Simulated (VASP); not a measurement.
# Au2Br (P4/mmm) in VASP: single point with PBE

Aim: the single point of Au2Br with PBE.

Everything below comes from runs of VASP 6.6.1. Logs are shortened: lines on timing, memory, paths and dates and some standing lists are left out, and cuts for length are marked.

**1. The cell of the first run**

It takes space group P4/mmm (No. 123, tetragonal). The conventional cell has a = 3.945 Å, b = 3.945 Å, c = 4.617 Å, α = 90.00°, β = 90.00°, γ = 90.00°. Au (site symmetry mmm) has 4 Au at 2.79 Å and 4 Br at 3.04 Å within 3.7 Å. Within 4.0 Å of Br (site symmetry 4/mmm) lie 8 Au at 3.04 Å and 4 Br at 3.94 Å.

**2. Single point, PBE (atoms taken out)**

File INCAR:

```
ALGO = Normal
EDIFF = 1E-6
ENCUT = 500
GGA = PE
GGA_COMPAT = F
ISIF = 2
ISMEAR = 0
LASPH = T
LCHARG = F
LREAL = F
LWAVE = F
NBANDS = 22
NELM = 120
PREC = Accurate
SIGMA = 0.1
```

File KPOINTS:

```
k-points
0
Gamma
  4 4 6
```

File POSCAR:

```
Au2Br
1.0
    3.9445451169      0.0000000000      0.0000000000
    0.0000000000      3.9445451169      0.0000000000
    0.0000000000      0.0000000000      4.6165566548
Au Br
2 1
Direct
    0.0000000000      0.5000000000      0.0000000000
    0.5000000000      0.0000000000      0.0000000000
    0.5000000000      0.5000000000      0.5000000000
```

Potentials or basis: VASP PAW PBE potentials, release 64 (Au, Br).

On the command line:

```
> cat potpaw_PBE.64/Au/POTCAR potpaw_PBE.64/Br/POTCAR > POTCAR
> mpirun -np 1 vasp_std > vasp.out
```

OUTCAR:

```text
EDIFF = 1E-6
   ENCUT = 500
   GGA = PE
   ISIF = 2
   ISMEAR = 0
   LASPH = T
   LREAL = F
   NELM = 120
   PREC = Accurate

 ion  position               nearest neighbor table
   1  0.000  0.500  0.000-   2 2.79   2 2.79   2 2.79   2 2.79   3 3.04   3 3.04   3 3.04   3 3.04

   2  0.500  0.000  0.000-   1 2.79   1 2.79   1 2.79   1 2.79   3 3.04   3 3.04   3 3.04   3 3.04

   3  0.500  0.500  0.500-   1 3.04   2 3.04   1 3.04   2 3.04   2 3.04   2 3.04   1 3.04   1 3.04

  LATTYP: Found a simple tetragonal cell.
 ALAT       =     3.9445451169
 C/A-ratio  =     1.1703647741

  Lattice vectors:

 A1 = (   3.9445451169,   0.0000000000,   0.0000000000)
 A2 = (   0.0000000000,   3.9445451169,   0.0000000000)
 A3 = (   0.0000000000,   0.0000000000,   4.6165566548)

Analysis of symmetry for initial positions (statically):
=====================================================================
 Subroutine PRICEL returns:
 Original cell was already a primitive cell.

 Routine SETGRP: Setting up the symmetry group for a
 simple tetragonal supercell.

 Subroutine GETGRP returns: Found 16 space group operations
 (whereof 16 operations were pure point group operations)
 out of a pool of 16 trial point group operations.

The static configuration has the point symmetry D_4h.

Analysis of symmetry for dynamics (positions and initial velocities):
=====================================================================
 Subroutine PRICEL returns:
 Original cell was already a primitive cell.

 Routine SETGRP: Setting up the symmetry group for a
 simple tetragonal supercell.

 Subroutine GETGRP returns: Found 16 space group operations
 (whereof 16 operations were pure point group operations)
 out of a pool of 16 trial point group operations.

The dynamic configuration has the point symmetry D_4h.

 Subroutine INISYM returns: Found 16 space group operations
 (whereof 16 operations are pure point group operations),
 and found     1 'primitive' translations

----------------------------------------------------------------------------------------

                                     Primitive cell

  volume of cell :      71.8310

  direct lattice vectors                    reciprocal lattice vectors
     3.944545117  0.000000000  0.000000000     0.253514656  0.000000000  0.000000000
     0.000000000  3.944545117  0.000000000     0.000000000  0.253514656  0.000000000
     0.000000000  0.000000000  4.616556655     0.000000000  0.000000000  0.216611660

  length of vectors
     3.944545117  3.944545117  4.616556655     0.253514656  0.253514656  0.216611660

  position of ions in fractional coordinates (direct lattice)
     0.000000000  0.500000000  0.000000000
     0.500000000  0.000000000  0.000000000
     0.500000000  0.500000000  0.500000000

  ion indices of the primitive-cell ions
   primitive index   ion index
                 1           1
                 2           2
                 3           3

----------------------------------------------------------------------------------------

 KPOINTS: k-points

Automatic generation of k-mesh.
 Grid dimensions read from file:
 generate k-points for:    4    4    6

 Generating k-lattice:

  Cartesian coordinates                     Fractional coordinates (reciprocal lattice)
     0.063378664  0.000000000  0.000000000     0.250000000  0.000000000  0.000000000
     0.000000000  0.063378664  0.000000000     0.000000000  0.250000000  0.000000000
     0.000000000  0.000000000  0.036101943     0.000000000  0.000000000  0.166666667

  Length of vectors
     0.063378664  0.063378664  0.036101943

  Shift w.r.t. Gamma in fractional coordinates (k-lattice)
     0.000000000  0.000000000  0.000000000

 Subroutine IBZKPT returns following result:
 ===========================================

 Found     24 irreducible k-points:

 Following reciprocal coordinates:
            Coordinates               Weight
  0.000000  0.000000  0.000000      1.000000
  0.250000  0.000000  0.000000      4.000000
  0.500000  0.000000  0.000000      2.000000
  0.250000  0.250000  0.000000      4.000000
  0.500000  0.250000  0.000000      4.000000
  0.500000  0.500000  0.000000      1.000000
[... 16 lines left out ...]
  0.500000  0.250000  0.500000      4.000000
  0.500000  0.500000  0.500000      1.000000
   k-points           NKPTS =     24   k-points in BZ     NKDIM =     24   number of bands    NBANDS=     22
   number of dos      NEDOS =    301   number of ions     NIONS =      3
   total plane-waves  NPLWV =  32400
   dimension x,y,z NGX =    30 NGY =   30 NGZ =   36
   dimension x,y,z NGXF=    60 NGYF=   60 NGZF=   72
   ions per type =               2   1
   NGX,Y,Z   is equivalent  to a cutoff of  12.64, 12.64, 12.96 a.u.
   NGXF,Y,Z  is equivalent  to a cutoff of  25.29, 25.29, 25.93 a.u.
 SYSTEM =  unknown system
   PREC   = accura    normal or accurate (medium, high low for compatibility)
   ISTART =      0    job   : 0-new  1-cont  2-samecut
   ICHARG =      2    charge: 1-file 2-atom 10-const
   ISPIN  =      1    spin polarized calculation?
   LNONCOLLINEAR =      F non collinear calculations
   LSORBIT =      F    spin-orbit coupling
   LASPH  =      T    aspherical Exc in radial PAW
   ENCUT  =  500.0 eV  36.75 Ry    6.06 a.u.   7.19  7.19  8.42*2*pi/ulx,y,z
   NELM   =    120;   NELMIN=  2; NELMDL= -5     # of ELM steps
   EDIFF  = 0.1E-05   stopping-criterion for ELM
   LREAL  =      F    real-space projection
   EDIFFG = 0.1E-04   stopping-criterion for IOM
   NSW    =      0    number of steps for IOM
   IBRION =     -1    ionic relax: 0-MD 1-quasi-New 2-CG
   NFREE  =      0    steps in history (QN), initial steepest desc. (CG)
   ISIF   =      2    stress and relaxation
   ISYM   =      2    0-nonsym 1-usesym 2-fastsym
   POTIM  = 0.5000    time-step for ionic-motion
   TEBEG  =    0.0;   TEEND  =   0.0 temperature during run
   PSTRESS=    0.0 pullay stress
   NELECT =      29.0000    total number of electrons
   NUPDOWN=      -1.0000    fix difference up-down
   EMIN   =  10.00;   EMAX   =-10.00  energy-range for DOS
   EFERMI =   0.00;   METHOD = LEGACY
   ISMEAR =     0;   SIGMA  =   0.10  broadening in eV -4-tet -1-fermi 0-gaus
   EFERMI_NEDOS =   21; number of points for ismear=-14 and -15
   IALGO  =     38    algorithm
   IMIX   =      4    mixing-type and parameters
     AMIX     =   0.40;   BMIX     =  1.00
     AMIX_MAG =   1.60;   BMIX_MAG =  1.00
  volume/ion in A,a.u.               =      23.94       161.58
  Fermi-wavevector in a.u.,A,eV,Ry     =   1.209958  2.286488 19.918894  1.463997
  Thomas-Fermi vector in A             =   2.345519
   LORBIT       =      0    0 simple, 1 ext, 2 COOP (PROOUT), +10 PAW based schemes
   GGA     = PE    functional components
   LHFCALC =     F    Hartree Fock is set to
   AEXX    =    0.0000 exact exchange contribution
   IVDW    =     0    specifies the selected vdW correction
   LEPSILON=     F    determine dielectric tensor
   LRPA    =     F    only Hartree local field effects (RPA)
 non-spin polarized calculation
 Gauss-broadening in eV      SIGMA  =   0.10
  energy-cutoff  :      500.00
  volume of cell :       71.83
 maximum number of plane-waves:      1860
 NGX is ok and might be reduce to    30

 number of electron      29.0000005 magnetization

 Free energy of the ion-electron system (eV)
  ---------------------------------------------------
  ext. energy  EPLUGINS =         0.00000000
  ---------------------------------------------------
  free energy    TOTEN  =        -7.17681502 eV

  energy without entropy =       -7.16811442  energy(sigma->0) =       -7.17246472

 E-fermi :   4.4105     XC(G=0): -10.1446

 val. band max:        4.4086850970   @ k =   0.2500   0.0000   0.5000
 cond. band min:       4.4528299697   @ k =   0.0000   0.0000   0.3333
 fundamental gap:      0.0441448726
 Fermi energy:         4.4104819027

 k-point     1 :       0.0000    0.0000    0.0000
  band No.  band energies     occupation
      1     -11.1128      2.00000
      2      -1.6026      2.00000
      3      -0.8552      2.00000
      4      -0.7046      2.00000
      5       0.3426      2.00000
      6       0.6554      2.00000
[... 14 lines left out ...]
     21      15.9328      0.00000
     22      17.3432      0.00000

 k-point     2 :       0.2500    0.0000    0.0000
  band No.  band energies     occupation
      1     -11.0110      2.00000
      2      -0.9871      2.00000
      3      -0.4391      2.00000
      4      -0.4216      2.00000
      5      -0.2831      2.00000
      6       0.1074      2.00000
[... 14 lines left out ...]
     21      14.1311      0.00000
     22      15.4092      0.00000

 k-point     3 :       0.5000    0.0000    0.0000
  band No.  band energies     occupation
      1     -10.9041      2.00000
      2      -1.0115      2.00000
      3      -0.7744      2.00000
      4       0.5146      2.00000
      5       0.5606      2.00000
      6       0.6273      2.00000
[... 14 lines left out ...]
     21      14.1257      0.00000
     22      16.1210      0.00000

 k-point     4 :       0.2500    0.2500    0.0000
  band No.  band energies     occupation
      1     -10.9131      2.00000
      2      -1.1321      2.00000
      3      -0.8993      2.00000
      4       0.0069      2.00000
      5       0.0892      2.00000
      6       0.3087      2.00000
[... 14 lines left out ...]
     21      13.3498      0.00000
     22      15.0709      0.00000

 k-point     5 :       0.5000    0.2500    0.0000
  band No.  band energies     occupation
      1     -10.8102      2.00000
      2      -1.2060      2.00000
      3      -1.0794      2.00000
      4      -0.5625      2.00000
      5       0.0820      2.00000
      6       0.4330      2.00000
[... 14 lines left out ...]
     21      14.2394      0.00000
     22      15.4419      0.00000

 k-point     6 :       0.5000    0.5000    0.0000
  band No.  band energies     occupation
      1     -10.7116      2.00000
      2      -1.5044      2.00000
      3      -1.2122      2.00000
      4      -1.2122      2.00000
      5      -0.0497      2.00000
      6      -0.0497      2.00000
[... 14 lines left out ...]
     21      12.6176      0.00000
     22      17.0921      0.00000

 k-point     7 :       0.0000    0.0000    0.1667
  band No.  band energies     occupation
      1     -11.0721      2.00000
      2      -2.0832      2.00000
      3      -0.8533      2.00000
      4      -0.8293      2.00000
      5       0.3313      2.00000
      6       0.3313      2.00000
[... 324 lines left out ...]
      6       0.0200      2.00000
[... 14 lines left out ...]
     21      14.6969      0.00000
     22      15.5832      0.00000

 k-point    21 :       0.5000    0.0000    0.5000
  band No.  band energies     occupation
      1     -10.8395      2.00000
      2      -1.6268      2.00000
      3      -0.2228      2.00000
      4       0.3167      2.00000
      5       0.6017      2.00000
      6       0.8447      2.00000
[... 14 lines left out ...]
     21      15.0758      0.00000
     22      15.3986      0.00000

 k-point    22 :       0.2500    0.2500    0.5000
  band No.  band energies     occupation
      1     -10.8435      2.00000
      2      -2.0393      2.00000
      3      -0.4397      2.00000
      4      -0.2215      2.00000
      5       0.2490      2.00000
      6       0.4895      2.00000
[... 14 lines left out ...]
     21      13.3566      0.00000
     22      15.0509      0.00000

 k-point    23 :       0.5000    0.2500    0.5000
  band No.  band energies     occupation
      1     -10.7940      2.00000
      2      -1.1871      2.00000
      3      -0.2399      2.00000
      4      -0.0570      2.00000
      5       0.1538      2.00000
      6       0.2909      2.00000
[... 14 lines left out ...]
     21      13.9025      0.00000
     22      16.1974      0.00000

 k-point    24 :       0.5000    0.5000    0.5000
  band No.  band energies     occupation
      1     -10.7476      2.00000
      2      -0.6577      2.00000
      3      -0.6577      2.00000
      4      -0.0644      2.00000
      5       0.2322      2.00000
      6       0.5869      2.00000
[... 14 lines left out ...]
     21      13.8312      0.00000
     22      17.7312      0.00000

------------------------ aborting loop because EDIFF is reached ----------------------------------------

  FORCE on cell =-STRESS in cart. coord.  units (eV):
  Direction    XX          YY          ZZ          XY          YZ          ZX
  --------------------------------------------------------------------------------------
  -------------------------------------------------------------------------------------
  Total       -0.1494583     -0.1494583      0.1113766      0.0000000      0.0000000      0.0000000
  in kB       -3.3336387     -3.3336387      2.4842349      0.0000000      0.0000000      0.0000000
  external PRESSURE =      -1.3943475 kB  Pullay stress =       0.0000000 kB

 VOLUME and BASIS-vectors are now :
 -----------------------------------------------------------------------------
  energy-cutoff  :      500.00
  volume of cell :       71.83
      direct lattice vectors                 reciprocal lattice vectors
     3.944545117  0.000000000  0.000000000     0.253514656  0.000000000  0.000000000
     0.000000000  3.944545117  0.000000000     0.000000000  0.253514656  0.000000000
     0.000000000  0.000000000  4.616556655     0.000000000  0.000000000  0.216611660

 POSITION                                       TOTAL-FORCE (eV/Angst)
 -----------------------------------------------------------------------------------
      0.00000      1.97227      0.00000         0.000000      0.000000      0.000000
      1.97227      0.00000      0.00000         0.000000      0.000000      0.000000
      1.97227      1.97227      2.30828         0.000000      0.000000      0.000000
 -----------------------------------------------------------------------------------
    total drift:                                0.000000     -0.000000      0.000000

  FREE ENERGIE OF THE ION-ELECTRON SYSTEM (eV)
  ---------------------------------------------------
  free  energy   TOTEN  =        -7.1768150229 eV

  energy  without entropy=       -7.1681144235  energy(sigma->0) =       -7.17246472
```

Run time: 25 s. Hardware: 1 thread of Intel Xeon 8481C, shared host; peak memory 0.19 GiB.

What came out:

* Free energy: -7.1768 eV
* Pressure: -0.1 GPa
* Band gap on the k mesh: zero (an odd number of electrons rules out a gap without spin polarisation)

Levels at points of the mesh, in eV from the Fermi level:
```csv
k point,band 11,band 12,band 13,band 14,band 15,band 16,band 17,band 18,band 19,band 20
"(0.00, 0.00, 0.00)",-2.55,-2.13,-2.13,-1.47,-0.41,5.55,6.44,6.44,6.63,6.92
"(0.50, 0.00, 0.00)",-2.84,-2.81,-1.98,-1.46,-0.89,1.07,5.51,7.75,8.45,9.14
"(0.50, 0.50, 0.00)",-1.87,-0.72,-0.72,-0.23,0.72,1.65,3.73,3.73,5.61,5.61
"(0.00, 0.00, 0.50)",-1.47,-0.87,-0.87,-0.41,1.36,2.57,4.76,4.76,6.03,7.11
"(0.50, 0.00, 0.50)",-2.85,-2.54,-2.44,-2.19,-0.79,1.92,5.21,7.55,8.54,10.38
"(0.50, 0.50, 0.50)",-2.58,-2.58,-2.01,-1.88,1.44,2.26,2.26,5.24,6.47,9.42
```

Caveat: the k points lie up to 0.40 Å⁻¹ apart, too coarse for converged energies and pressures of a metal; the cell differs from its parent crystal (atoms taken out); spin-orbit coupling is left out, which moves the levels of the heavy elements.

The gap in the log of VASP goes by the Fermi energy; the results here count the filled bands.